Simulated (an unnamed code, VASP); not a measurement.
# One calculation of GaSb, two programs

The input POSCAR:

```
GaSb
1.0
    0.0000000000      3.1189956238      3.1189956238
    3.1189956238      0.0000000000      3.1189956238
    3.1189956238      3.1189956238      0.0000000000
Sb Ga
1 1
Direct
    0.7500000000      0.7500000000      0.7500000000
    0.0000000000      0.0000000000      0.0000000000
```

Contents of INCAR.step1:

```
PREC     = Accurate       # precision mode
ENCUT    = 520            # plane-wave cutoff, eV
ISMEAR   = -1             # smearing method
SIGMA    = 0.05           # smearing width, eV
LREAL    = False          # projectors in reciprocal space
LASPH    = True           # aspherical terms in the spheres
NELM     = 150            # most SCF steps
LNONCOLLINEAR= True           # non-collinear magnetism
MAGMOM   = 0 0 0 0 0 0    # initial moments
LSORBIT  = True           # spin-orbit coupling
GGA_COMPAT= False        
NBANDS   = 30             # bands
GGA      = PE             # functional
ALGO     = Normal         # electronic algorithm
EDIFF    = 1E-4           # SCF threshold, eV
LWAVE    = True           # write WAVECAR
LCHARG   = False          # write CHGCAR
```

The input INCAR.step2:

```
PREC     = Accurate       # precision mode
ENCUT    = 520            # plane-wave cutoff, eV
EDIFF    = 1E-6           # SCF threshold, eV
ISMEAR   = -1             # smearing method
SIGMA    = 0.05           # smearing width, eV
LREAL    = False          # projectors in reciprocal space
LASPH    = True           # aspherical terms in the spheres
NELM     = 150            # most SCF steps
ALGO     = Normal         # electronic algorithm
ISIF     = 2              # what is computed and relaxed
LWAVE    = False          # write WAVECAR
LCHARG   = False          # write CHGCAR
LNONCOLLINEAR= True           # non-collinear magnetism
MAGMOM   = 0 0 0 0 0 0    # initial moments
LORBIT   = 11             # projections on sites
LSORBIT  = True           # spin-orbit coupling
GGA_COMPAT= False        
LORBMOM  = True         
METAGGA  = R2SCAN         # meta-GGA
LMIXTAU  = True         
NBANDS   = 30             # bands
ISTART   = 1
```

KPOINTS

```
Automatic mesh
0
Gamma
  8 8 8
```

File input.yaml:

```yaml
crystal:
  lattice:
    - [0.0, 3.1189956238, 3.1189956238]
    - [3.1189956238, 0.0, 3.1189956238]
    - [3.1189956238, 3.1189956238, 0.0]
  atoms:
    - { symbol: Sb, position: [0.75, 0.75, 0.75] }
    - { symbol: Ga, position: [0.0, 0.0, 0.0] }
hamiltonian:
  xc: r2scan
  pseudopotentials: { kind: paw_fr }
magnetization:
  noncollinear: true
  spin_orbit: true
kpoints:
  mp_grid: { grid: [8, 8, 8] }
scf:
  occupations: { method: fermi_dirac, width: 0.05 }
output:
  forces: true
  stress: true
  eigenvalues: true
```

Alike in both runs: task single point; functional r2SCAN; k mesh 8 × 8 × 8; occupations fermi-dirac, width 0.05 eV; non-collinear spin, spin-orbit coupling.

|  | VASP | unnamed code |
| --- | --- | --- |
| version | VASP 6.6.1 | unnamed code |
| potentials or method | VASP PAW PBE potentials, release 64 (Sb, Ga_d) | unnamed-code PAW |
| plane-wave cutoff (eV) | 520 | 500 |
| valence electrons in the cell | 18 | 28 |

|  | VASP | unnamed code | unnamed code less VASP |
| --- | --- | --- | --- |
| pressure (GPa) | -2.4 | -2.3 | +0.01 |

VASP's potentials were made for PBE, not for r2SCAN. VASP's potentials hold 18 valence electrons a cell and the unnamed code's 28, so a difference there can come from the potentials and not from the codes.

How long it took:

|  | VASP | unnamed code |
| --- | --- | --- |
| wall time | not given | 22 s |
| run on | 1 core | 2 threads |
| processor | AMD EPYC 9R45 (Zen 5) | Arm Neoverse V1 |
| launch command | `mpirun -np 1 vasp_ncl > vasp.out` | `dft run input.yaml --threads 2 --pin off --max-ram 5120MiB --backend cpu --events-out ev --progress --plain --runs-dir out` |

Each time is that of a single run on a shared host, so it is rough. A time includes anything else that the run computed. The unnamed code was a development build.
